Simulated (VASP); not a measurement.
# MgSe (F-43m) in VASP: notebook

MgSe is run at these levels: LDA; tasks: single point.

Everything below comes from runs of VASP 6.6.1. Logs are shortened: lines on timing, memory, paths and dates and some standing lists are left out, and cuts for length are marked.

## 1. The cell of the first run

It takes space group F-43m (No. 216, cubic). Conventional cell: a = 5.871 Å, b = 5.871 Å, c = 5.871 Å, α = 90.00°, β = 90.00°, γ = 90.00°. Mg (site symmetry -43m) has 4 Se at 2.54 Å within 3.4 Å. Se (site symmetry -43m) has 4 Mg at 2.54 Å within 3.4 Å.

## 2. Single point, LDA

Input file INCAR:

```
SYSTEM = MgSe
PREC = Accurate
ENCUT = 600
EDIFF = 1E-6
ISMEAR = 0
SIGMA = 0.01
LREAL = .FALSE.
LASPH = .TRUE.
NELM = 120
ALGO = Normal
ISIF = 2
LWAVE = .FALSE.
LCHARG = .FALSE.
NBANDS = 11
GGA_COMPAT = .FALSE.
```

Input file KPOINTS:

```
Automatic mesh
0
G
  8 8 8
  0 0 0
```

Input file POSCAR:

```
MgSe
1.0
    0.0000000000      2.9356600628      2.9356600628
    2.9356600628      0.0000000000      2.9356600628
    2.9356600628      2.9356600628      0.0000000000
Mg Se
1 1
Direct
    0.0000000000      0.0000000000      0.0000000000
    0.2500000000      0.2500000000      0.2500000000
```

Potentials or basis: VASP PAW LDA potentials, release 64 (Mg, Se).

The run is started by

```
$ cat potpaw_LDA.64/Mg/POTCAR potpaw_LDA.64/Se/POTCAR > POTCAR
$ mpirun -np 1 vasp_std > vasp.out
```

OUTCAR:

```text
SYSTEM = MgSe
   PREC = Accurate
   ENCUT = 600
   EDIFF = 1E-6
   ISMEAR = 0
   LREAL = .FALSE.
   LASPH = .TRUE.
   NELM = 120
   ISIF = 2

 ion  position               nearest neighbor table
   1  0.000  0.000  0.000-   2 2.54   2 2.54   2 2.54   2 2.54
   2  0.250  0.250  0.250-   1 2.54   1 2.54   1 2.54   1 2.54

  LATTYP: Found a face centered cubic cell.
 ALAT       =     5.8713201256

  Lattice vectors:

 A1 = (   0.0000000000,   2.9356600628,   2.9356600628)
 A2 = (   2.9356600628,   0.0000000000,   2.9356600628)
 A3 = (   2.9356600628,   2.9356600628,   0.0000000000)

Analysis of symmetry for initial positions (statically):
=====================================================================
 Subroutine PRICEL returns:
 Original cell was already a primitive cell.

 Routine SETGRP: Setting up the symmetry group for a
 face centered cubic supercell.

 Subroutine GETGRP returns: Found 24 space group operations
 (whereof 24 operations were pure point group operations)
 out of a pool of 48 trial point group operations.

The static configuration has the point symmetry T_d .

Analysis of symmetry for dynamics (positions and initial velocities):
=====================================================================
 Subroutine PRICEL returns:
 Original cell was already a primitive cell.

 Routine SETGRP: Setting up the symmetry group for a
 face centered cubic supercell.

 Subroutine GETGRP returns: Found 24 space group operations
 (whereof 24 operations were pure point group operations)
 out of a pool of 48 trial point group operations.

The dynamic configuration has the point symmetry T_d .

 Subroutine INISYM returns: Found 24 space group operations
 (whereof 24 operations are pure point group operations),
 and found     1 'primitive' translations

----------------------------------------------------------------------------------------

                                     Primitive cell

  volume of cell :      50.5996

  direct lattice vectors                    reciprocal lattice vectors
     0.000000000  2.935660063  2.935660063    -0.170319448  0.170319448  0.170319448
     2.935660063  0.000000000  2.935660063     0.170319448 -0.170319448  0.170319448
     2.935660063  2.935660063  0.000000000     0.170319448  0.170319448 -0.170319448

  length of vectors
     4.151650275  4.151650275  4.151650275     0.295001937  0.295001937  0.295001937

  position of ions in fractional coordinates (direct lattice)
     0.000000000  0.000000000  0.000000000
     0.250000000  0.250000000  0.250000000

  ion indices of the primitive-cell ions
   primitive index   ion index
                 1           1
                 2           2

----------------------------------------------------------------------------------------

 KPOINTS: Automatic mesh

Automatic generation of k-mesh.
 Grid dimensions read from file:
 generate k-points for:    8    8    8

 Generating k-lattice:

  Cartesian coordinates                     Fractional coordinates (reciprocal lattice)
    -0.021289931  0.021289931  0.021289931     0.125000000  0.000000000  0.000000000
     0.021289931 -0.021289931  0.021289931     0.000000000  0.125000000  0.000000000
     0.021289931  0.021289931 -0.021289931     0.000000000  0.000000000  0.125000000

  Length of vectors
     0.036875242  0.036875242  0.036875242

  Shift w.r.t. Gamma in fractional coordinates (k-lattice)
     0.000000000  0.000000000  0.000000000

 Subroutine IBZKPT returns following result:
 ===========================================

 Found     29 irreducible k-points:

 Following reciprocal coordinates:
            Coordinates               Weight
  0.000000  0.000000  0.000000      1.000000
  0.125000  0.000000  0.000000      8.000000
  0.250000  0.000000  0.000000      8.000000
  0.375000  0.000000  0.000000      8.000000
  0.500000  0.000000  0.000000      4.000000
  0.125000  0.125000  0.000000      6.000000
[... 16 lines left out ...]
  0.500000  0.250000  0.125000     48.000000
 -0.375000  0.250000  0.125000     24.000000
 [... further k-points ...]
   k-points           NKPTS =     29   k-points in BZ     NKDIM =     29   number of bands    NBANDS=     11
   number of dos      NEDOS =    301   number of ions     NIONS =      2
   total plane-waves  NPLWV =  46656
   dimension x,y,z NGX =    36 NGY =   36 NGZ =   36
   dimension x,y,z NGXF=    72 NGYF=   72 NGZF=   72
   ions per type =               1   1
   NGX,Y,Z   is equivalent  to a cutoff of  14.42, 14.42, 14.42 a.u.
   NGXF,Y,Z  is equivalent  to a cutoff of  28.83, 28.83, 28.83 a.u.
 SYSTEM =  MgSe
   PREC   = accura    normal or accurate (medium, high low for compatibility)
   ISTART =      0    job   : 0-new  1-cont  2-samecut
   ICHARG =      2    charge: 1-file 2-atom 10-const
   ISPIN  =      1    spin polarized calculation?
   LNONCOLLINEAR =      F non collinear calculations
   LSORBIT =      F    spin-orbit coupling
   LASPH  =      T    aspherical Exc in radial PAW
   ENCUT  =  600.0 eV  44.10 Ry    6.64 a.u.   8.29  8.29  8.29*2*pi/ulx,y,z
   NELM   =    120;   NELMIN=  2; NELMDL= -5     # of ELM steps
   EDIFF  = 0.1E-05   stopping-criterion for ELM
   LREAL  =      F    real-space projection
   EDIFFG = 0.1E-04   stopping-criterion for IOM
   NSW    =      0    number of steps for IOM
   IBRION =     -1    ionic relax: 0-MD 1-quasi-New 2-CG
   NFREE  =      0    steps in history (QN), initial steepest desc. (CG)
   ISIF   =      2    stress and relaxation
   ISYM   =      2    0-nonsym 1-usesym 2-fastsym
   POTIM  = 0.5000    time-step for ionic-motion
   TEBEG  =    0.0;   TEEND  =   0.0 temperature during run
   PSTRESS=    0.0 pullay stress
   NELECT =       8.0000    total number of electrons
   NUPDOWN=      -1.0000    fix difference up-down
   EMIN   =  10.00;   EMAX   =-10.00  energy-range for DOS
   EFERMI =   0.00;   METHOD = LEGACY
   ISMEAR =     0;   SIGMA  =   0.01  broadening in eV -4-tet -1-fermi 0-gaus
   EFERMI_NEDOS =   21; number of points for ismear=-14 and -15
   IALGO  =     38    algorithm
   IMIX   =      4    mixing-type and parameters
     AMIX     =   0.40;   BMIX     =  1.00
     AMIX_MAG =   1.60;   BMIX_MAG =  1.00
  volume/ion in A,a.u.               =      25.30       170.73
  Fermi-wavevector in a.u.,A,eV,Ry     =   0.885229  1.672841 10.661943  0.783631
  Thomas-Fermi vector in A             =   2.006235
   LORBIT       =      0    0 simple, 1 ext, 2 COOP (PROOUT), +10 PAW based schemes
   GGA     = CA    functional components
   LHFCALC =     F    Hartree Fock is set to
   AEXX    =    0.0000 exact exchange contribution
   IVDW    =     0    specifies the selected vdW correction
   LEPSILON=     F    determine dielectric tensor
   LRPA    =     F    only Hartree local field effects (RPA)
 non-spin polarized calculation
 Gauss-broadening in eV      SIGMA  =   0.01
  energy-cutoff  :      600.00
  volume of cell :       50.60
 maximum number of plane-waves:      1708
 NGX is ok and might be reduce to    36
   NGX = 17   NGY = 17   NGZ = 17

 number of electron       8.0000000 magnetization

 Free energy of the ion-electron system (eV)
  ---------------------------------------------------
  ext. energy  EPLUGINS =         0.00000000
  ---------------------------------------------------
  free energy    TOTEN  =        -8.47060339 eV

  energy without entropy =       -8.47060339  energy(sigma->0) =       -8.47060339

 E-fermi :   0.8539     XC(G=0):  -8.6606

 val. band max:        0.8048685073   @ k =   0.0000   0.0000   0.0000
 cond. band min:       3.3711962658   @ k =   0.0000   0.0000   0.0000
 fundamental gap:      2.5663277584
 Fermi energy:         0.8539318191

 k-point     1 :       0.0000    0.0000    0.0000
  band No.  band energies     occupation
      1     -10.9634      2.00000
      2       0.8049      2.00000
      3       0.8049      2.00000
      4       0.8049      2.00000
      5       3.3712      0.00000
      6       7.8855      0.00000
      7       7.8855      0.00000
      8       7.8855      0.00000
      9      11.1390      0.00000
     10      11.1390      0.00000
     11      12.4389      0.00000

 k-point     2 :       0.1250    0.0000    0.0000
  band No.  band energies     occupation
      1     -10.8841      2.00000
      2      -0.0244      2.00000
      3       0.7408      2.00000
      4       0.7408      2.00000
      5       4.1479      0.00000
      6       7.7195      0.00000
      7       8.0664      0.00000
      8       8.0664      0.00000
      9      10.5562      0.00000
     10      10.5562      0.00000
     11      12.4069      0.00000

 k-point     3 :       0.2500    0.0000    0.0000
  band No.  band energies     occupation
      1     -10.6796      2.00000
      2      -1.2918      2.00000
      3       0.5980      2.00000
      4       0.5980      2.00000
      5       4.9399      0.00000
      6       7.9676      0.00000
      7       8.1415      0.00000
      8       8.1415      0.00000
      9      10.5350      0.00000
     10      10.5350      0.00000
     11      11.5967      0.00000

 k-point     4 :       0.3750    0.0000    0.0000
  band No.  band energies     occupation
      1     -10.4528      2.00000
      2      -2.2426      2.00000
      3       0.4689      2.00000
      4       0.4689      2.00000
      5       5.0069      0.00000
      6       7.8260      0.00000
      7       7.8260      0.00000
      8       8.7167      0.00000
      9      11.6517      0.00000
     10      11.8226      0.00000
     11      11.8226      0.00000
[... 239 lines left out ...]
 k-point    22 :       0.3750    0.2500    0.1250
  band No.  band energies     occupation
      1     -10.5215      2.00000
      2      -1.5149      2.00000
      3      -0.1719      2.00000
      4       0.3582      2.00000
      5       5.8686      0.00000
      6       6.8580      0.00000
      7       7.6773      0.00000
      8       9.2213      0.00000
      9       9.8832      0.00000
     10      12.4812      0.00000
     11      14.1112      0.00000

 k-point    23 :       0.5000    0.2500    0.1250
  band No.  band energies     occupation
      1     -10.3334      2.00000
      2      -2.0289      2.00000
      3      -0.5627      2.00000
      4       0.1567      2.00000
      5       6.1071      0.00000
      6       6.8008      0.00000
      7       8.0286      0.00000
      8       9.1685      0.00000
      9      10.9606      0.00000
     10      13.0584      0.00000
     11      14.0311      0.00000

 k-point    24 :      -0.3750    0.2500    0.1250
  band No.  band energies     occupation
      1     -10.2503      2.00000
      2      -2.2471      2.00000
      3      -0.6798      2.00000
      4       0.0508      2.00000
      5       6.1636      0.00000
      6       6.5449      0.00000
      7       8.9195      0.00000
      8       9.1419      0.00000
      9      11.0848      0.00000
     10      12.7321      0.00000
     11      14.3325      0.00000

 [... further k-points ...]
[... 5 lines left out ...]
  --------------------------------------------------------------------------------------
  -------------------------------------------------------------------------------------
  Total       -0.0492326     -0.0492326     -0.0492326      0.0000000      0.0000000      0.0000000
  in kB       -1.5588933     -1.5588933     -1.5588933      0.0000000      0.0000000      0.0000000
  external PRESSURE =      -1.5588933 kB  Pullay stress =       0.0000000 kB

 VOLUME and BASIS-vectors are now :
 -----------------------------------------------------------------------------
  energy-cutoff  :      600.00
  volume of cell :       50.60
      direct lattice vectors                 reciprocal lattice vectors
     0.000000000  2.935660063  2.935660063    -0.170319448  0.170319448  0.170319448
     2.935660063  0.000000000  2.935660063     0.170319448 -0.170319448  0.170319448
     2.935660063  2.935660063  0.000000000     0.170319448  0.170319448 -0.170319448

 POSITION                                       TOTAL-FORCE (eV/Angst)
 -----------------------------------------------------------------------------------
      0.00000      0.00000      0.00000        -0.000000     -0.000000     -0.000000
      1.46783      1.46783      1.46783         0.000000      0.000000      0.000000
 -----------------------------------------------------------------------------------
    total drift:                                0.000000      0.000000      0.000000

  FREE ENERGIE OF THE ION-ELECTRON SYSTEM (eV)
  ---------------------------------------------------
  free  energy   TOTEN  =        -8.4706033856 eV

  energy  without entropy=       -8.4706033856  energy(sigma->0) =       -8.47060339
```

Wall time 7.2 s (1 thread of Intel Xeon 6975P-C (Granite Rapids), shared host); peak memory 0.17 GiB.

Results:

```
Free energy            : -8.4706 eV
Pressure               : -0.2 GPa
Band gap on the k mesh : 2.57 eV, direct
```

Levels at points of the mesh, in eV from the valence-band top:
| k point | band 2 | band 3 | band 4 | band 5 | band 6 | band 7 |
| --- | --- | --- | --- | --- | --- | --- |
| (0.00, 0.00, 0.00) | 0.00 | 0.00 | 0.00 | 2.57 | 7.08 | 7.08 |
| (0.50, 0.00, 0.00) | -3.40 | -0.39 | -0.39 | 4.15 | 6.86 | 6.86 |
| (0.50, 0.50, 0.00) | -3.10 | -1.18 | -1.18 | 3.23 | 4.78 | 10.83 |

Expect the measured gap to be larger: semilocal functionals such as LDA lack the derivative discontinuity.

## 3. Single point, LDA

Edit INCAR of step 2 so:

```diff
@@ -13,2 +13,3 @@
 LCHARG = .FALSE.
+GGA = CA
 NBANDS = 11
```

KPOINTS is that of step 2.

POSCAR is that of step 2.

Potentials or basis: VASP PAW LDA potentials, release 64 (Mg, Se).

The run is started by

```
$ cat potpaw_LDA.64/Mg/POTCAR potpaw_LDA.64/Se/POTCAR > POTCAR
$ mpirun -np 1 vasp_std > vasp.out
```

Wall time 7.6 s (1 thread of Intel Xeon 6975P-C (Granite Rapids), shared host); peak memory 0.17 GiB.

It converged, with:

- Free energy: -8.4706 eV
- Pressure: -0.2 GPa
- Band gap on the k mesh: 2.57 eV, direct

Levels at points of the mesh, in eV from the valence-band top:
```
           k point  band 1  band 2  band 3  band 4  band 5  band 6  band 7  band 8
(0.00, 0.00, 0.00)  -11.77    0.00    0.00    0.00    2.57    7.08    7.08    7.08
(0.50, 0.00, 0.00)  -11.16   -3.40   -0.39   -0.39    4.15    6.86    6.86    8.13
(0.50, 0.50, 0.00)  -10.96   -3.10   -1.18   -1.18    3.23    4.78   10.83   11.33
```

A hybrid or GW would open this gap; LDA tends to underestimate it.
